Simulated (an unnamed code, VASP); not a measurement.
## One calculation of CdS, two programs

The input INCAR:

```
ALGO = Normal
EDIFF = 1E-6
EDIFFG = -0.005
ENCUT = 600
GGA = PS
IBRION = 2
ISIF = 3
ISMEAR = -1
LASPH = T
LCHARG = F
LREAL = F
LWAVE = F
NELM = 100
NSW = 60
PREC = Accurate
SIGMA = 0.08
```

Contents of KPOINTS:

```
k-points
0
Gamma
  13 13 13
```

Contents of POSCAR:

```
CdS
1.0
    0.0000000000      2.5228479314      2.5228479314
    2.5228479314      0.0000000000      2.5228479314
    2.5228479314      2.5228479314      0.0000000000
Cd S
1 1
Direct
    0.0000000000      0.0000000000      0.0000000000
    0.5000000000      0.5000000000      0.5000000000
```

Input for the unnamed code:

```yaml
crystal:
  lattice:
    - [0.0, 2.5228479314, 2.5228479314]
    - [2.5228479314, 0.0, 2.5228479314]
    - [2.5228479314, 2.5228479314, 0.0]
  atoms:
    - { symbol: Cd, position: [0.0, 0.0, 0.0] }
    - { symbol: S, position: [0.5, 0.5, 0.5] }
kpoints:
  mp_grid: { grid: [13, 13, 13] }
scf:
  occupations: { method: fermi_dirac, width: 0.08 }
hamiltonian:
  xc: pbesol
  pseudopotentials: { kind: paw }
output:
  forces: true
  stress: true
relax:
  f_tol: 0.005
  max_steps: 40
  cell: {}
```

Alike in both runs: task relaxation of cell and atoms; functional PBEsol; k mesh 13 × 13 × 13; occupations fermi-dirac, width 0.08 eV; no spin polarisation.

|  | VASP | unnamed code |
| --- | --- | --- |
| version | VASP 6.6.1 | unnamed code |
| potentials or method | VASP PAW PBE potentials, release 64 (Cd, S) | PAW with the unnamed code's default frozen-core files, scalar-relativistic |
| plane-wave cutoff (eV) | 600 | 420 |
| valence electrons in the cell | 18 | 26 |

|  | VASP | unnamed code | unnamed code less VASP |
| --- | --- | --- | --- |
| relaxed volume (Å³/atom) | 19.77 | 19.65 | -0.124 |
| relaxed cell length with the largest relative difference (Å) | 3.824 | 3.816 | -0.0080 |

VASP's potentials were made for PBE, not for PBEsol. VASP's potentials hold 18 valence electrons a cell and the unnamed code's 26, so a difference there can come from the potentials and not from the codes.

Noted on VASP's run: the volume moved by over 15 %.

Cost of the runs:

|  | unnamed code | VASP |
| --- | --- | --- |
| wall time | 14 s | not given |
| run on | 1 thread | 1 core |
| processor | Arm Neoverse V2 | AMD EPYC 7R13 (Zen 3) |
| launch command | `dft run input.yaml --threads 1 --pin off --max-ram 2048MiB --backend cpu --events-out ev --progress --plain --runs-dir out` | `mpirun -np 1 vasp_std > vasp.out` |

Each time is that of a single run on a shared host, so it is rough. The unnamed code's time covers its whole relaxation, of 8 steps. The unnamed code was a development build. These times show the scale of the cost.
